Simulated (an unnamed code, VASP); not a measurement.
**Two plane-wave programs on Zr3HC2**

INCAR

```
ALGO     = Normal         # electronic algorithm
EDIFF    = 1E-7           # SCF threshold, eV
ENCUT    = 520            # plane-wave cutoff, eV
GGA      = PS             # functional
ISIF     = 2              # what is computed and relaxed
ISMEAR   = 0              # smearing method
LASPH    = T              # aspherical terms in the spheres
LCHARG   = F              # write CHGCAR
LREAL    = F              # projectors in reciprocal space
LWAVE    = F              # write WAVECAR
NBANDS   = 32             # bands
NELM     = 80             # most SCF steps
PREC     = Accurate       # precision mode
SIGMA    = 0.1            # smearing width, eV
```

The input KPOINTS:

```
k-points
0
Gamma
  8 8 3
```

The input POSCAR:

```
Zr3HC2
1.0
    3.3595800000      0.0000000000      0.0000000000
   -1.6797900000      2.9094820000      0.0000000000
    0.0000000000      0.0000000000      8.0238460000
Zr H C
3 1 2
Direct
    0.0000000000      0.0000000000      0.5000000000
    0.3333333333      0.6666666667      0.1780850000
    0.6666666667      0.3333333333      0.8219150000
    0.0000000000      0.0000000000      0.0000000000
    0.3333333333      0.6666666667      0.6755830000
    0.6666666667      0.3333333333      0.3244170000
```

Input for the unnamed code:

```yaml
crystal:
  lattice:
    - [3.35958, 0.0, 0.0]
    - [-1.67979, 2.909482, 0.0]
    - [0.0, 0.0, 8.023846]
  atoms:
    - { symbol: Zr, position: [0.0, 0.0, 0.5] }
    - { symbol: Zr, position: [0.3333333333333333, 0.6666666666666666, 0.178085] }
    - { symbol: Zr, position: [0.6666666666666666, 0.3333333333333333, 0.821915] }
    - { symbol: H, position: [0.0, 0.0, 0.0] }
    - { symbol: C, position: [0.3333333333333333, 0.6666666666666666, 0.675583] }
    - { symbol: C, position: [0.6666666666666666, 0.3333333333333333, 0.324417] }
basis:
  ecutwfc: 517.016338673772
kpoints:
  mp_grid:
    grid: [8, 8, 3]
hamiltonian:
  xc: pbesol
scf:
  occupations:
    method: gaussian
    width: 0.1
output:
  forces: true
  stress: true
```

Alike in both runs: task single point; functional PBEsol; k mesh 8 × 8 × 3; occupations gaussian, width 0.1 eV; no spin polarisation.

```csv
,VASP,unnamed code
version,VASP 6.6.1,unnamed code
potentials or method,"VASP PAW PBE potentials, release 64 (Zr_sv, H, C), cutoff 520 eV","plane waves, PAW"
valence electrons in the cell,45,45
```

```csv
,VASP,unnamed code,unnamed code less VASP
pressure (GPa),-6.4,-6.7,-0.25
"traceless stress, the component that is largest in VASP (GPa)",0.57,0.58,+0.015
rms of the force components (eV/Å),0.097,0.104,+0.0066
```

VASP's potentials were made for PBE, not for PBEsol. Atom by atom the forces differ by 0.008 eV/Å (rms over components).
